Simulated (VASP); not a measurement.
# O (C2/m) in VASP: single point with PBE+D3(BJ)

Aim: the single point of O with PBE+D3(BJ).

Program: VASP 6.6.1. These are calculated values, not measurements. Logs are shortened: lines on timing, memory, paths and dates and some standing lists are left out, and cuts for length are marked.

## (1) The cell of the first run

The structure is monoclinic, space group C2/m (No. 12). The conventional cell has a = 6.120 Å, b = 3.577 Å, c = 4.541 Å, α = 90.00°, β = 124.00°, γ = 90.00°. O (site symmetry m) has 1 O at 1.22 Å within 1.6 Å.

## (2) Single point, PBE+D3(BJ), collinear spin, ferromagnetic start

POSCAR

```
O
1.0
    3.0600720827     -1.7887346169      0.0122753686
    3.0600720827      1.7887346169      0.0122753686
   -2.5540226286      0.0000000000      3.7541639776
O
2
Direct
    0.0204886948      0.0204886948      0.1475889247
    0.9795113052      0.9795113052      0.8524110753
```

INCAR.step1

```
SYSTEM = O
PREC = Accurate
ENCUT = 520
EDIFF = 1E-7
ISMEAR = 0
SIGMA = 0.02
LREAL = .FALSE.
LASPH = .TRUE.
NELM = 150
ALGO = Normal
ISIF = 2
LWAVE = .FALSE.
LCHARG = .TRUE.
ISPIN = 2
MAGMOM = 0.61 0.61
GGA = PE
IVDW = 12
NBANDS = 17
```

KPOINTS.step1

```
regular mesh
0
G
  10 10 8
  0 0 0
```

INCAR.step2

```
SYSTEM = O
PREC = Accurate
ENCUT = 520
EDIFF = 1E-7
ISMEAR = -5
SIGMA = 0.02
LREAL = .FALSE.
LASPH = .TRUE.
NELM = 150
ALGO = Normal
ISIF = 2
LWAVE = .FALSE.
LCHARG = .FALSE.
ISPIN = 2
MAGMOM = 0.61 0.61
LORBIT = 11
GGA = PE
IVDW = 12
NEDOS = 2001
ICHARG = 11
```

KPOINTS.step2

```
regular mesh
0
G
  15 15 12
  0 0 0
```

Potentials or basis: VASP PAW PBE potentials, release 64 (O).

Command:

```bash
cat potpaw_PBE.64/O/POTCAR > POTCAR
cp INCAR.step1 INCAR
cp KPOINTS.step1 KPOINTS
mpirun -np 1 vasp_std > vasp.out
cp INCAR.step2 INCAR
cp KPOINTS.step2 KPOINTS
mpirun -np 1 vasp_std > vasp.out
```

OUTCAR:

```text
SYSTEM = O
   PREC = Accurate
   ENCUT = 520
   EDIFF = 1E-7
   ISMEAR = -5
   LREAL = .FALSE.
   LASPH = .TRUE.
   NELM = 150
   ISIF = 2
   ISPIN = 2
   LORBIT = 11
   GGA = PE
   IVDW = 12
   ICHARG = 11
 IVDW          = 12

 ion  position               nearest neighbor table
   1  0.020  0.020  0.148-   2 1.22
   2  0.980  0.980  0.852-   1 1.22

  LATTYP: Found a base centered monoclinic cell.
 ALAT       =     6.1201934074
 B/A-ratio  =     0.5845353236
 C/A-ratio  =     0.7418998077
 COS(beta)  =    -0.5591681954

  Lattice vectors:

 A1 = (   3.0600720827,  -1.7887346169,   0.0122753686)
 A2 = (   3.0600720827,   1.7887346169,   0.0122753686)
 A3 = (  -2.5540226286,   0.0000000000,   3.7541639776)

Analysis of symmetry for initial positions (statically):
=====================================================================
 Subroutine PRICEL returns:
 Original cell was already a primitive cell.

 Routine SETGRP: Setting up the symmetry group for a
 base centered monoclinic supercell.

 Subroutine GETGRP returns: Found  4 space group operations
 (whereof  4 operations were pure point group operations)
 out of a pool of  4 trial point group operations.

The static configuration has the point symmetry C_2h.

Analysis of symmetry for dynamics (positions and initial velocities):
=====================================================================
 Subroutine PRICEL returns:
 Original cell was already a primitive cell.

 Routine SETGRP: Setting up the symmetry group for a
 base centered monoclinic supercell.

 Subroutine GETGRP returns: Found  4 space group operations
 (whereof  4 operations were pure point group operations)
 out of a pool of  4 trial point group operations.

The dynamic configuration has the point symmetry C_2h.

Analysis of structural, dynamic, and magnetic symmetry:
=====================================================================
 Subroutine PRICEL returns:
 Original cell was already a primitive cell.

 Routine SETGRP: Setting up the symmetry group for a
 base centered monoclinic supercell.

 Subroutine GETGRP returns: Found  4 space group operations
 (whereof  4 operations were pure point group operations)
 out of a pool of  4 trial point group operations.

The overall configuration has the point symmetry C_2h.

 Subroutine INISYM returns: Found  4 space group operations
 (whereof  4 operations are pure point group operations),
 and found     1 'primitive' translations

----------------------------------------------------------------------------------------
[... 138 lines left out ...]
  free energy    TOTEN  =        -9.88936021 eV

  energy without entropy =       -9.88936021  energy(sigma->0) =       -9.88936021

 E-fermi :  -3.1211     XC(G=0):  -6.6679

 val. band max:       -3.1390459529   @ k =   0.4667   0.4667  -0.0000
 cond. band min:      -1.5282824767   @ k =   0.4667  -0.0000   0.5000
 fundamental gap:      1.6107634762
 Fermi energy:        -3.1210871641

 spin component 1

 k-point     1 :       0.0000    0.0000    0.0000
  band No.  band energies     occupation
      1     -29.4095      1.00000
      2     -16.9606      1.00000
      3     -10.3680      1.00000
      4      -9.6880      1.00000
      5      -9.6646      1.00000
      6      -3.4968      1.00000
      7      -3.2884      1.00000
      8       3.3695      0.00000
      9       7.6360      0.00000
     10      11.0238      0.00000
     11      11.9445      0.00000
[... 310 lines left out ...]
  band No.  band energies     occupation
      1     -29.3915      1.00000
      2     -16.9972      1.00000
      3     -10.3639      1.00000
      4      -9.7669      1.00000
      5      -9.7096      1.00000
      6      -3.4353      1.00000
      7      -3.2588      1.00000
      8       4.0323      0.00000
      9       7.5714      0.00000
     10       9.3382      0.00000
     11      12.3446      0.00000

 [... further k-points ...]

 spin component 2

 k-point     1 :       0.0000    0.0000    0.0000
  band No.  band energies     occupation
      1     -28.2076      1.00000
      2     -15.1437      1.00000
      3      -9.5199      1.00000
      4      -7.7555      1.00000
      5      -7.7334      1.00000
      6      -1.2024      0.00000
      7      -0.9244      0.00000
      8       3.7534      0.00000
      9       8.7433      0.00000
     10      11.2361      0.00000
     11      12.2906      0.00000
[... 310 lines left out ...]
  band No.  band energies     occupation
      1     -28.1888      1.00000
      2     -15.1865      1.00000
      3      -9.4361      1.00000
      4      -7.9250      1.00000
      5      -7.8089      1.00000
      6      -1.1239      0.00000
      7      -0.8887      0.00000
      8       4.4576      0.00000
      9       8.6899      0.00000
     10       9.5273      0.00000
     11      12.7189      0.00000

 [... further k-points ...]

------------------------ aborting loop because EDIFF is reached ----------------------------------------

 Edisp (eV)   -0.07332

 E8    (eV) :    -0.0170

  FORCE on cell =-STRESS in cart. coord.  units (eV):
  Direction    XX          YY          ZZ          XY          YZ          ZX
  --------------------------------------------------------------------------------------
  -------------------------------------------------------------------------------------
  Total       0.18172    -0.05510     1.08653     0.00000     0.00000    -0.51991
  in kB       7.06514    -2.14210    42.24229     0.00000     0.00000   -20.21305
  external pressure =       15.72 kB  Pullay stress =        0.00 kB

 VOLUME and BASIS-vectors are now :
 -----------------------------------------------------------------------------
  energy-cutoff  :      520.00
  volume of cell :       41.21
      direct lattice vectors                 reciprocal lattice vectors
     3.060072083 -1.788734617  0.012275369     0.162950142 -0.279527212  0.110857797
     3.060072083  1.788734617  0.012275369     0.162950142  0.279527212  0.110857797
    -2.554022629  0.000000000  3.754163978    -0.001065629  0.000000000  0.265645924

 POSITION                                       TOTAL-FORCE (eV/Angst)
 -----------------------------------------------------------------------------------
     -0.25155      0.00000      0.55458        -0.478631      0.000000      1.050143
      3.81767      0.00000      3.22414         0.478631      0.000000     -1.050143
 -----------------------------------------------------------------------------------
    total drift:                                0.000000      0.000000      0.000000

  FREE ENERGIE OF THE ION-ELECTRON SYSTEM (eV)
  ---------------------------------------------------
  free  energy   TOTEN  =        -9.9626801942 eV

  energy  without entropy=       -9.9626801942  energy(sigma->0) =       -9.96268019

 total charge

# of ion       s       p       d       tot
------------------------------------------
    1        1.612   3.299   0.000   4.911
    2        1.612   3.299   0.000   4.911
--------------------------------------------------
tot          3.224   6.598   0.000   9.822

 magnetization (x)

# of ion       s       p       d       tot
------------------------------------------
    1        0.010   0.799   0.000   0.809
    2        0.010   0.799   0.000   0.809
--------------------------------------------------
tot          0.021   1.597   0.000   1.618
```

OUTCAR.step1:

```text
SYSTEM = O
   PREC = Accurate
   ENCUT = 520
   EDIFF = 1E-7
   ISMEAR = 0
[... 1214 lines left out ...]
     -0.25155      0.00000      0.55458        -0.478657      0.000000      1.050065
      3.81767      0.00000      3.22414         0.478657      0.000000     -1.050065
 -----------------------------------------------------------------------------------
    total drift:                                0.000000      0.000000     -0.000000

  FREE ENERGIE OF THE ION-ELECTRON SYSTEM (eV)
  ---------------------------------------------------
  free  energy   TOTEN  =        -9.9626762034 eV

  energy  without entropy=       -9.9626762034  energy(sigma->0) =       -9.96267620
```

OSZICAR.step1:

```text
N       E                     dE             d eps       ncg     rms          rms(c)
DAV:   1     0.432477513211E+02    0.43248E+02   -0.51898E+03 15556   0.577E+02
DAV:   2    -0.769863863475E+01   -0.50946E+02   -0.48308E+02 20459   0.149E+02
DAV:   3    -0.969770605078E+01   -0.19991E+01   -0.19543E+01 17415   0.265E+01
DAV:   4    -0.970530160201E+01   -0.75956E-02   -0.75951E-02 19860   0.193E+00
DAV:   5    -0.970533752564E+01   -0.35924E-04   -0.35923E-04 17703   0.127E-01    0.772E+00
DAV:   6    -0.984969286540E+01   -0.14436E+00   -0.11159E+00 16419   0.698E+00    0.320E+00
DAV:   7    -0.988997457696E+01   -0.40282E-01   -0.20316E-01 16022   0.332E+00    0.148E+00
DAV:   8    -0.988739906308E+01    0.25755E-02   -0.40437E-02 17016   0.151E+00    0.477E-01
DAV:   9    -0.988898420235E+01   -0.15851E-02   -0.36698E-03 16707   0.488E-01    0.219E-01
DAV:  10    -0.988932929713E+01   -0.34509E-03   -0.47270E-04 16819   0.175E-01    0.492E-02
DAV:  11    -0.988934897592E+01   -0.19679E-04   -0.69675E-05 16026   0.635E-02    0.206E-02
DAV:  12    -0.988935496434E+01   -0.59884E-05   -0.98932E-06 16055   0.252E-02    0.661E-03
DAV:  13    -0.988935597126E+01   -0.10069E-05   -0.93303E-07 17323   0.754E-03    0.268E-03
DAV:  14    -0.988935623541E+01   -0.26416E-06   -0.39600E-07 16248   0.472E-03    0.145E-03
DAV:  15    -0.988935622307E+01    0.12344E-07   -0.11474E-07 15770   0.256E-03
   1 F= -.99626762E+01 E0= -.99626762E+01  d E =-.225832E-46  mag=     2.0000
```

Wall time 10 min (1 thread of Intel Xeon Platinum 8259CL at 2.50GHz (Skylake/Cascade Lake), shared host); peak memory 0.53 GiB.

What came out:

- Net moment: 2.00 μB per cell
- Site moments: O +0.81 μB
- Valence electrons inside the program's atomic spheres: O 4.91
- Dispersion energy per atom: -0.037 eV

Levels at points of the mesh, in eV from the valence-band top:
Spin up:
| k point | band 5 | band 6 | band 7 | band 8 | band 9 | band 10 |
| --- | --- | --- | --- | --- | --- | --- |
| (0.00, 0.00, 0.00) | -6.53 | -0.36 | -0.15 | 6.51 | 10.78 | 14.16 |
| (0.00, 0.00, 0.50) | -6.60 | -0.19 | -0.06 | 7.00 | 8.29 | 11.99 |
Spin down:
```
           k point  band 2  band 3  band 4  band 5  band 6  band 7  band 8  band 9
(0.00, 0.00, 0.00)  -12.00   -6.38   -4.62   -4.59    1.94    2.21    6.89   11.88
(0.00, 0.00, 0.50)  -12.31   -5.73   -4.71   -4.67    2.13    2.32    7.61    8.66
```

Caveat: the standard files for N, O and F lose accuracy on very short bonds.
